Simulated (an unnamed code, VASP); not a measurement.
## Cd in VASP and in the unnamed code

```
CELL_PARAMETERS angstrom
5.44804 0.00000 0.00000
0.00000 5.44804 0.00000
0.00000 0.00000 5.44804
ATOMIC_POSITIONS crystal
Cd 0.00000 0.00000 0.00000
Cd 0.50000 0.50000 0.50000
Cd 0.25000 0.00000 0.50000
Cd 0.75000 0.00000 0.50000
Cd 0.50000 0.25000 0.00000
Cd 0.50000 0.75000 0.00000
Cd 0.00000 0.50000 0.25000
Cd 0.00000 0.50000 0.75000
```

Alike in both runs: functional LDA; k mesh 5 × 5 × 5; occupations fermi-dirac, width 0.1 eV; no spin polarisation.

The unnamed code relaxed the structure, and its values are those at the end. VASP's run is a single point on that final structure, the one shown.

```csv
,VASP,unnamed code
version,VASP 6.6.1,unnamed code
potentials or method,"VASP PAW LDA potentials, release 64 (Cd), cutoff 520 eV","plane waves (420 eV) with PAW, scalar-relativistic"
valence electrons in the cell,96,160
```

VASP gave:

- pressure (GPa): 0.6

Estimate the unnamed code's values.

pressure (GPa): 0.0.

LDA's correlation is that of Perdew and Zunger in VASP and of Perdew and Wang (1992) in the unnamed code. VASP's potentials hold 96 valence electrons a cell and the unnamed code's 160, so a difference there can come from the potentials and not from the codes.
